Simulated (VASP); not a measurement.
# Ta4C3 (P4mm) in VASP: single point with r2SCAN

Aim: the single point of Ta4C3 with r2SCAN.

All numbers are computed with VASP 6.6.1; they aren't measurements. Logs are shortened: lines on timing, memory, paths and dates and some standing lists are left out, and cuts for length are marked.

## 1. The cell of the first run

It takes space group P4mm (No. 99, tetragonal). Conventional cell: a = 4.425 Å, b = 4.425 Å, c = 4.425 Å, α = 90.00°, β = 90.00°, γ = 90.00°. Ta (site symmetry 4mm) has 4 C at 2.21 Å within 2.9 Å. Ta (site symmetry 2mm) has 4 C at 2.21 Å within 2.9 Å. Ta (site symmetry 4mm) has 6 C at 2.20 to 2.22 Å within 2.9 Å. C (site symmetry 4mm) has 6 Ta at 2.20 to 2.22 Å within 2.9 Å. C (site symmetry 2mm) has 6 Ta at 2.21 Å within 2.9 Å.

## 2. Single point, r2SCAN (atoms displaced along a vibrational mode)

POSCAR reads:

```
Ta4C3
1.0
    4.4247933843      0.0000000000      0.0000000000
    0.0000000000      4.4247933843      0.0000000000
    0.0000000000      0.0000000000      4.4247933843
Ta C
4 3
Direct
   -0.0067799776      0.5000000000      0.5000000000
    0.5018879185      0.0000000000      0.5000000000
    0.5018879185      0.5000000000      0.0000000000
    0.0027087036      0.0000000000      0.0000000000
    0.5009136918      0.0000000000      0.0000000000
    0.0017685601      0.5000000000      0.0000000000
    0.0017685601      0.0000000000      0.5000000000
```

INCAR.step1 reads:

```
SYSTEM = Ta4C3
PREC = Accurate ; ENCUT = 520
ISMEAR = 0 ; SIGMA = 0.15
LREAL = .FALSE. ; LASPH = .TRUE.
NELM = 60 ; NBANDS = 37
GGA = PE ; ALGO = Normal
EDIFF = 1E-4 ; LWAVE = .TRUE.
LCHARG = .FALSE.
```

INCAR.step2 reads:

```
SYSTEM = Ta4C3
PREC = Accurate ; ENCUT = 520
EDIFF = 1E-6 ; ISMEAR = 0
SIGMA = 0.15 ; LREAL = .FALSE.
LASPH = .TRUE. ; NELM = 60
ALGO = Normal ; ISIF = 2
LWAVE = .FALSE. ; LCHARG = .FALSE.
METAGGA = R2SCAN ; LMIXTAU = .TRUE.
NBANDS = 37 ; ISTART = 1
```

KPOINTS reads:

```
regular mesh
0
G
  10 10 10
  0 0 0
```

Potentials or basis: VASP PAW PBE potentials, release 64 (Ta_pv, C).

Launch:

```console
$ cat potpaw_PBE.64/Ta_pv/POTCAR potpaw_PBE.64/C/POTCAR > POTCAR
$ cp INCAR.step1 INCAR
$ mpirun -np 1 vasp_std > vasp.out
$ cp INCAR.step2 INCAR
$ mpirun -np 1 vasp_std > vasp.out
```

OUTCAR:

```text
SYSTEM = Ta4C3
   PREC = Accurate
   ENCUT = 520
   EDIFF = 1E-6
   ISMEAR = 0
   LREAL = .FALSE.
   LASPH = .TRUE.
   NELM = 60
   ISIF = 2
   METAGGA = R2SCAN
   ISTART = 1

 ion  position               nearest neighbor table
   1  0.993  0.500  0.500-   6 2.21   7 2.21   6 2.21   7 2.21   3 3.10   2 3.10   2 3.10   3 3.10
                             4 3.13   4 3.13   4 3.13   4 3.13   2 3.16   3 3.16   3 3.16   2 3.16
   2  0.502  0.000  0.500-   7 2.21   5 2.21   5 2.21   7 2.21   1 3.10   1 3.10   4 3.13   4 3.13
                             3 3.13   3 3.13   3 3.13   3 3.13   4 3.13   4 3.13   1 3.16   1 3.16
   3  0.502  0.500  0.000-   6 2.21   5 2.21   5 2.21   6 2.21   1 3.10   1 3.10   4 3.13   4 3.13
                             2 3.13   2 3.13   2 3.13   2 3.13   4 3.13   4 3.13   1 3.16   1 3.16
   4  0.003  0.000  0.000-   5 2.20   6 2.21   7 2.21   7 2.21   6 2.21   5 2.22   3 3.13   3 3.13
                             2 3.13   2 3.13   1 3.13   1 3.13   1 3.13   1 3.13   3 3.13   2 3.13
   5  0.501  0.000  0.000-   4 2.20   3 2.21   2 2.21   2 2.21   3 2.21   4 2.22
   6  0.002  0.500  0.000-   3 2.21   4 2.21   4 2.21   1 2.21   1 2.21   3 2.21
   7  0.002  0.000  0.500-   2 2.21   4 2.21   4 2.21   1 2.21   1 2.21   2 2.21

  LATTYP: Found a simple cubic cell.
 ALAT       =     4.4247933843

  Lattice vectors:

 A1 = (   4.4247933843,   0.0000000000,   0.0000000000)
 A2 = (   0.0000000000,   4.4247933843,   0.0000000000)
 A3 = (   0.0000000000,   0.0000000000,   4.4247933843)

Analysis of symmetry for initial positions (statically):
=====================================================================
 Subroutine PRICEL returns:
 Original cell was already a primitive cell.

 Routine SETGRP: Setting up the symmetry group for a
 simple cubic supercell.

 Subroutine GETGRP returns: Found  8 space group operations
 (whereof  8 operations were pure point group operations)
 out of a pool of 48 trial point group operations.

The static configuration has the point symmetry C_4v.

Analysis of symmetry for dynamics (positions and initial velocities):
=====================================================================
 Subroutine PRICEL returns:
 Original cell was already a primitive cell.

 Routine SETGRP: Setting up the symmetry group for a
 simple cubic supercell.

 Subroutine GETGRP returns: Found  8 space group operations
 (whereof  8 operations were pure point group operations)
 out of a pool of 48 trial point group operations.

The dynamic configuration has the point symmetry C_4v.

[... 113 lines left out ...]
   NFREE  =      0    steps in history (QN), initial steepest desc. (CG)
   ISIF   =      2    stress and relaxation
   ISYM   =      2    0-nonsym 1-usesym 2-fastsym
   POTIM  = 0.5000    time-step for ionic-motion
   TEBEG  =    0.0;   TEEND  =   0.0 temperature during run
   PSTRESS=    0.0 pullay stress
   NELECT =      56.0000    total number of electrons
   NUPDOWN=      -1.0000    fix difference up-down
   EMIN   =  10.00;   EMAX   =-10.00  energy-range for DOS
   EFERMI =   0.00;   METHOD = LEGACY
   ISMEAR =     0;   SIGMA  =   0.15  broadening in eV -4-tet -1-fermi 0-gaus
   EFERMI_NEDOS =   21; number of points for ismear=-14 and -15
   IALGO  =     38    algorithm
   IMIX   =      4    mixing-type and parameters
     AMIX     =   0.40;   BMIX     =  1.00
     AMIX_MAG =   1.60;   BMIX_MAG =  1.00
  volume/ion in A,a.u.               =      12.38        83.52
  Fermi-wavevector in a.u.,A,eV,Ry     =   1.415504  2.674915 27.261344  2.003652
  Thomas-Fermi vector in A             =   2.536936
   LORBIT       =      0    0 simple, 1 ext, 2 COOP (PROOUT), +10 PAW based schemes
   METAGGA = R2SCAN    functional components
   LHFCALC =     F    Hartree Fock is set to
   AEXX    =    0.0000 exact exchange contribution
   IVDW    =     0    specifies the selected vdW correction
   LEPSILON=     F    determine dielectric tensor
   LRPA    =     F    only Hartree local field effects (RPA)
 non-spin polarized calculation
 Gauss-broadening in eV      SIGMA  =   0.15
  energy-cutoff  :      520.00
  volume of cell :       86.63
 maximum number of plane-waves:      2360
 NGX is ok and might be reduce to    36

 number of electron      56.0000011 magnetization

 Free energy of the ion-electron system (eV)
  ---------------------------------------------------
  ext. energy  EPLUGINS =         0.00000000
  ---------------------------------------------------
  free energy    TOTEN  =      -227.80143449 eV

  energy without entropy =     -227.76416890  energy(sigma->0) =     -227.78280169

 E-fermi :   7.2127     XC(G=0): -13.9956

 val. band max:        7.2098670970   @ k =   0.0000   0.2000   0.2000
 cond. band min:       7.2137694864   @ k =   0.2000   0.2000   0.0000
 fundamental gap:      0.0039023894
 Fermi energy:         7.2126784913

 k-point     1 :       0.0000    0.0000    0.0000
  band No.  band energies     occupation
      1     -29.5048      2.00000
      2     -29.5044      2.00000
      3     -29.5044      2.00000
      4     -28.7787      2.00000
      5     -28.7787      2.00000
      6     -28.7786      2.00000
[... 949 lines left out ...]
     36      10.6271      0.00000
     37      11.3897      0.00000

 [... further k-points ...]

------------------------ aborting loop because EDIFF is reached ----------------------------------------

  FORCE on cell =-STRESS in cart. coord.  units (eV):
  Direction    XX          YY          ZZ          XY          YZ          ZX
  --------------------------------------------------------------------------------------
  -------------------------------------------------------------------------------------
  Total        0.5929591      0.6159803      0.6159803      0.0000000      0.0000000     -0.0000000
  in kB       10.9662046     11.3919596     11.3919596      0.0000000      0.0000000     -0.0000000
  external PRESSURE =      11.2500413 kB  Pullay stress =       0.0000000 kB

 VOLUME and BASIS-vectors are now :
 -----------------------------------------------------------------------------
  energy-cutoff  :      520.00
  volume of cell :       86.63
      direct lattice vectors                 reciprocal lattice vectors
     4.424793384  0.000000000  0.000000000     0.225999253  0.000000000  0.000000000
     0.000000000  4.424793384  0.000000000     0.000000000  0.225999253  0.000000000
     0.000000000  0.000000000  4.424793384     0.000000000  0.000000000  0.225999253

 POSITION                                       TOTAL-FORCE (eV/Angst)
 -----------------------------------------------------------------------------------
      4.39479      2.21240      2.21240         0.212464      0.000000     -0.000000
      2.22075      0.00000      2.21240        -0.059985     -0.000000      0.000000
      2.22075      2.21240      0.00000        -0.059985     -0.000000      0.000000
      0.01199      0.00000      0.00000        -0.085246     -0.000000     -0.000000
      2.21644      0.00000      0.00000        -0.001109      0.000000     -0.000000
      0.00783      2.21240      0.00000        -0.003069      0.000000      0.000000
      0.00783      0.00000      2.21240        -0.003069     -0.000000     -0.000000
 -----------------------------------------------------------------------------------
    total drift:                               -0.006474      0.000000      0.000000

  FREE ENERGIE OF THE ION-ELECTRON SYSTEM (eV)
  ---------------------------------------------------
  free  energy   TOTEN  =      -227.8014344858 eV

  energy  without entropy=     -227.7641688957  energy(sigma->0) =     -227.78280169
```

It took 27 min on 1 thread of Intel Xeon 8259CL, shared host; peak memory 0.44 GiB.

What came out:

```
Free energy            : -227.8014 eV
Pressure               : 1.1 GPa
Largest force          : 0.212 eV/Å
Band gap on the k mesh : zero (bands 28 and 29 overlap by 1.11 eV)
```

Forces in eV/Å, atoms in the order of the input:
```
Ta   0.212  0.000  0.000
Ta  -0.060  0.000  0.000
Ta  -0.060  0.000  0.000
Ta  -0.085  0.000  0.000
C   -0.001  0.000  0.000
C   -0.003  0.000  0.000
C   -0.003  0.000  0.000
```

Caveat: the cell differs from its parent crystal (atoms displaced along a vibrational mode); the PAW data sets were made with another functional, which shifts forces and pressure a little; spin-orbit coupling is left out, which moves the levels of the heavy elements.
